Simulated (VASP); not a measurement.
# CaF2 (Fm-3m) in VASP: notebook, part 2 of 3

VASP 6.6.1.

## Step 3: G0W0 quasiparticle levels, PBE

Input file POSCAR:

```
CaF2
1.0
    0.0000000000      2.7195929737      2.7195929737
    2.7195929737      0.0000000000      2.7195929737
    2.7195929737      2.7195929737      0.0000000000
Ca F
1 2
Direct
    0.0000000000      0.0000000000      0.0000000000
    0.2500000000      0.2500000000      0.2500000000
    0.7500000000      0.7500000000      0.7500000000
```

Input file INCAR.step1:

```
SYSTEM = CaF2
ALGO = Normal
EDIFF = 1E-8
ENCUT = 500
GGA = PE
ISMEAR = 0
LASPH = .TRUE.
LCHARG = .FALSE.
LREAL = .FALSE.
LWAVE = .TRUE.
NELM = 60
PREC = Accurate
SIGMA = 0.01
```

Input file INCAR.step2:

```
SYSTEM = CaF2
ALGO = Exact
EDIFF = 1E-8
ENCUT = 500
GGA = PE
ISMEAR = 0
ISTART = 1
LASPH = .TRUE.
LCHARG = .FALSE.
LOPTICS = .TRUE.
LREAL = .FALSE.
LWAVE = .TRUE.
NBANDS = 65
NELM = 1
PREC = Accurate
SIGMA = 0.01
```

Input file INCAR.step3:

```
SYSTEM = CaF2
ALGO = EVGW0
EDIFF = 1E-8
ENCUT = 500
ENCUTGW = 150.0
GGA = PE
ISMEAR = 0
ISTART = 1
LASPH = .TRUE.
LCHARG = .FALSE.
LREAL = .FALSE.
LWAVE = .FALSE.
NBANDS = 65
NBANDSGW = 20
NELMGW = 1
NOMEGA = 48
PREC = Accurate
PRECFOCK = Fast
SIGMA = 0.01
```

Input file KPOINTS:

```
k-points
0
G
  8 8 8
  0 0 0
```

Potentials or basis: VASP PAW PBE potentials, release 64 (Ca_sv_GW, F_GW).

Run with:

```
> cat potpaw_PBE.64/Ca_sv_GW/POTCAR potpaw_PBE.64/F_GW/POTCAR > POTCAR
> cp INCAR.step1 INCAR
> mpirun -np 1 vasp_std > vasp.out
> cp INCAR.step2 INCAR
> mpirun -np 1 vasp_std > vasp.out
> cp INCAR.step3 INCAR
> mpirun -np 1 vasp_std > vasp.out
```

OUTCAR:

```text
SYSTEM = CaF2
   EDIFF = 1E-8
   ENCUT = 500
   ENCUTGW = 150.0
   GGA = PE
   ISMEAR = 0
   ISTART = 1
   LASPH = .TRUE.
   LREAL = .FALSE.
   NELMGW = 1
   PREC = Accurate
   PRECFOCK = Fast

 ion  position               nearest neighbor table
   1  0.000  0.000  0.000-   2 2.36   3 2.36   3 2.36   3 2.36   3 2.36   2 2.36   2 2.36   2 2.36

   2  0.250  0.250  0.250-   1 2.36   1 2.36   1 2.36   1 2.36
   3  0.750  0.750  0.750-   1 2.36   1 2.36   1 2.36   1 2.36

  LATTYP: Found a face centered cubic cell.
 ALAT       =     5.4391859474

  Lattice vectors:

 A1 = (   0.0000000000,   2.7195929737,   2.7195929737)
 A2 = (   2.7195929737,   0.0000000000,   2.7195929737)
 A3 = (   2.7195929737,   2.7195929737,   0.0000000000)

Analysis of symmetry for initial positions (statically):
=====================================================================
 Subroutine PRICEL returns:
 Original cell was already a primitive cell.

 Routine SETGRP: Setting up the symmetry group for a
 face centered cubic supercell.

 Subroutine GETGRP returns: Found 48 space group operations
 (whereof 48 operations were pure point group operations)
 out of a pool of 48 trial point group operations.

The static configuration has the point symmetry O_h .

Analysis of symmetry for dynamics (positions and initial velocities):
=====================================================================
 Subroutine PRICEL returns:
 Original cell was already a primitive cell.

 Routine SETGRP: Setting up the symmetry group for a
 face centered cubic supercell.

 Subroutine GETGRP returns: Found 48 space group operations
 (whereof 48 operations were pure point group operations)
 out of a pool of 48 trial point group operations.

The dynamic configuration has the point symmetry O_h .

 Subroutine INISYM returns: Found 48 space group operations
 (whereof 48 operations are pure point group operations),
 and found     1 'primitive' translations

----------------------------------------------------------------------------------------

                                     Primitive cell

  volume of cell :      40.2292

  direct lattice vectors                    reciprocal lattice vectors
     0.000000000  2.719592974  2.719592974    -0.183851041  0.183851041  0.183851041
     2.719592974  0.000000000  2.719592974     0.183851041 -0.183851041  0.183851041
     2.719592974  2.719592974  0.000000000     0.183851041  0.183851041 -0.183851041

  length of vectors
     3.846085268  3.846085268  3.846085268     0.318439344  0.318439344  0.318439344

  position of ions in fractional coordinates (direct lattice)
     0.000000000  0.000000000  0.000000000
     0.250000000  0.250000000  0.250000000
     0.750000000  0.750000000  0.750000000

  ion indices of the primitive-cell ions
   primitive index   ion index
                 1           1
                 2           2
                 3           3

----------------------------------------------------------------------------------------

 KPOINTS: k-points

Automatic generation of k-mesh.
 Grid dimensions read from file:
 generate k-points for:    8    8    8

 Generating k-lattice:

  Cartesian coordinates                     Fractional coordinates (reciprocal lattice)
    -0.022981380  0.022981380  0.022981380     0.125000000  0.000000000  0.000000000
     0.022981380 -0.022981380  0.022981380     0.000000000  0.125000000  0.000000000
     0.022981380  0.022981380 -0.022981380     0.000000000  0.000000000  0.125000000

  Length of vectors
     0.039804918  0.039804918  0.039804918

  Shift w.r.t. Gamma in fractional coordinates (k-lattice)
     0.000000000  0.000000000  0.000000000

 Subroutine IBZKPT returns following result:
 ===========================================

 Found     29 irreducible k-points:

 Following reciprocal coordinates:
            Coordinates               Weight
  0.000000  0.000000  0.000000      1.000000
  0.125000  0.000000  0.000000      8.000000
  0.250000  0.000000  0.000000      8.000000
  0.375000  0.000000  0.000000      8.000000
  0.500000  0.000000  0.000000      4.000000
  0.125000  0.125000  0.000000      6.000000
[... 16 lines left out ...]
  0.500000  0.250000  0.125000     48.000000
 -0.375000  0.250000  0.125000     24.000000
 [... further k-points ...]
   k-points           NKPTS =     29   k-points in BZ     NKDIM =    512   number of bands    NBANDS=     65
   number of dos      NEDOS =    301   number of ions     NIONS =      3
   total plane-waves  NPLWV =  21952
   dimension x,y,z NGX =    28 NGY =   28 NGZ =   28
   dimension x,y,z NGXF=    56 NGYF=   56 NGZF=   56
   ions per type =               1   2
   NGX,Y,Z   is equivalent  to a cutoff of  12.10, 12.10, 12.10 a.u.
   NGXF,Y,Z  is equivalent  to a cutoff of  24.21, 24.21, 24.21 a.u.
 SYSTEM =  CaF2
   PREC   = accura    normal or accurate (medium, high low for compatibility)
   ISTART =      1    job   : 0-new  1-cont  2-samecut
   ICHARG =      0    charge: 1-file 2-atom 10-const
   ISPIN  =      1    spin polarized calculation?
   LNONCOLLINEAR =      F non collinear calculations
   LSORBIT =      F    spin-orbit coupling
   LASPH  =      T    aspherical Exc in radial PAW
   ENCUT  =  500.0 eV  36.75 Ry    6.06 a.u.   7.01  7.01  7.01*2*pi/ulx,y,z
   NELM   =     60;   NELMIN=  2; NELMDL=  0     # of ELM steps
   EDIFF  = 0.1E-07   stopping-criterion for ELM
   LREAL  =      F    real-space projection
   EDIFFG = 0.1E-06   stopping-criterion for IOM
   NSW    =      0    number of steps for IOM
   IBRION =     -1    ionic relax: 0-MD 1-quasi-New 2-CG
   NFREE  =      0    steps in history (QN), initial steepest desc. (CG)
   ISIF   =      0    stress and relaxation
   ISYM   =      3    0-nonsym 1-usesym 2-fastsym
   POTIM  = 0.5000    time-step for ionic-motion
   TEBEG  =    0.0;   TEEND  =   0.0 temperature during run
   PSTRESS=    0.0 pullay stress
   NELECT =      24.0000    total number of electrons
   NUPDOWN=      -1.0000    fix difference up-down
   EMIN   =  10.00;   EMAX   =-10.00  energy-range for DOS
   EFERMI =   0.00;   METHOD = LEGACY
   ISMEAR =     0;   SIGMA  =   0.01  broadening in eV -4-tet -1-fermi 0-gaus
   EFERMI_NEDOS =   21; number of points for ismear=-14 and -15
   IALGO  =     38    algorithm
   IMIX   =      4    mixing-type and parameters
     AMIX     =   0.40;   BMIX     =  1.00
     AMIX_MAG =   1.60;   BMIX_MAG =  1.00
  volume/ion in A,a.u.               =      13.41        90.49
  Fermi-wavevector in a.u.,A,eV,Ry     =   1.378155  2.604335 25.841690  1.899311
  Thomas-Fermi vector in A             =   2.503242
   LORBIT       =      0    0 simple, 1 ext, 2 COOP (PROOUT), +10 PAW based schemes
   GGA     = PE    functional components
   LHFCALC =     T    Hartree Fock is set to
   PRECFOCK=fast      Normal, Fast or Accurate (Low or Medium for compatibility)
   ENCUT4O =  -1.0   cutoff for four orbital integrals eV
   NKREDX  =     1    reduce k-point grid by
   NKREDY  =     1    reduce k-point grid by
   NKREDZ  =     1    reduce k-point grid by
   AEXX    =    1.0000 exact exchange contribution
   HFSCREEN=    0.0000 screening length (either q_TF or 0.3 A-1)
   HFSCREENC=   0.0000 screening length for correlation (either q_TF or 0.3 A-1)
   ENCUTFOCK=  -1.0 apply spherical cutoff to Coloumb kernel
   IVDW    =     0    specifies the selected vdW correction
   LEPSILON=     F    determine dielectric tensor
   LRPA    =     F    only Hartree local field effects (RPA)
   LRPAFORCE           =     F    calculate RPA forces
   ENCUTGW             = 150.0    cutoff for response function in eV
   ENCUTGWSOFT         = 120.0    soft cutoff for Coulomb kernel in GW response function in eV
   ENCUTLF             =  -1.0    cutoff for local field effects
   NELMGW              =     1    number of iterations in solving QP/BSE equation
   NELMHF              =     1    number of iterations in the inner HF iteration
   NKREDLFX            =     1    NKREDLFY  =   1   NKREDLFZ  =   1
 non-spin polarized calculation
 Gauss-broadening in eV      SIGMA  =   0.01
  energy-cutoff  :      500.00
  volume of cell :       40.23
 maximum number of plane-waves:      1036
  NGX = 16; NGY = 16; NGZ = 16
   NGX = 13   NGY = 13   NGZ = 13
 maximum number of plane-waves:       176

 QP shifts <psi_nk| G(iteration)W_0 |psi_nk>: iteration 1
 for sc-GW calculations column KS-energies equals QP-energies in previous step
 and V_xc(KS)=  KS-energies - (<T + V_ion + V_H > + <T+V_H+V_ion>^1  + <V_x>^1)

 k-point   1 :       0.0000    0.0000    0.0000
  band No.  KS-energies  QP-energies   sigma(KS)   V_xc(KS)     V^pw_x(r,r')   Z            occupation Imag(sigma)

      1     -34.8831     -37.0701     -23.9525     -20.6896     -34.4643       0.6703       2.0000       0.9721
      2     -18.8684     -22.5269     -27.7030     -22.5997     -36.7301       0.7169       2.0000       0.9196
      3     -18.0783     -21.7799     -28.6513     -23.5314     -37.5962       0.7230       2.0000       0.8650
      4     -15.8218     -19.0172     -23.9141     -19.9928     -27.9740       0.8149       2.0000       0.2249
      5     -15.8218     -19.0172     -23.9141     -19.9928     -27.9740       0.8149       2.0000       0.2249
      6     -15.8218     -19.0172     -23.9141     -19.9928     -27.9740       0.8149       2.0000       0.2249
[... 12 lines left out ...]
     19      18.1226      19.4567      -6.5109      -8.0566      -2.9463       0.8631       0.0000      -0.1812
     20      18.1226      19.4567      -6.5109      -8.0566      -2.9463       0.8631       0.0000      -0.1812
[... 532 lines left out ...]
      1     -34.8418     -37.0326     -23.9794     -20.7345     -34.4881       0.6752       2.0000       0.9424
      2     -18.9331     -22.5277     -27.1047     -22.1223     -35.6552       0.7215       2.0000       0.8400
      3     -18.7003     -22.3287     -27.6369     -22.5893     -36.4034       0.7188       2.0000       0.8663
      4     -15.8924     -19.0917     -23.8459     -19.9022     -27.9398       0.8112       2.0000       0.2483
      5     -15.6634     -18.9064     -24.3900     -20.4030     -28.7050       0.8134       2.0000       0.2749
      6     -15.4052     -18.6847     -24.9473     -20.9114     -29.4929       0.8126       2.0000       0.3129
[... 12 lines left out ...]
     19      15.4687      17.7660     -10.5559     -13.2848      -7.0111       0.8418       0.0000      -0.1506
     20      19.0641      21.2985      -9.1596     -11.8478      -5.2529       0.8312       0.0000      -0.2708

 [... further k-points ...]
```

It took 47 min on 1 thread of Intel Xeon Platinum 8259CL at 2.50GHz (Skylake/Cascade Lake), shared host; peak memory 1.2 GiB.

Results:

* Band gap on the k mesh, mean-field level: 7.38 eV, indirect (least direct gap 7.63 eV)
* Quasiparticle gap: 10.39 eV
* Least direct quasiparticle gap: 10.71 eV

Caveat: bands, screening cutoff and mesh are small and nothing is extrapolated, so the quasiparticle values aren't converged. A k mesh can miss the band edges.

(Continued in part 3 of 3.)
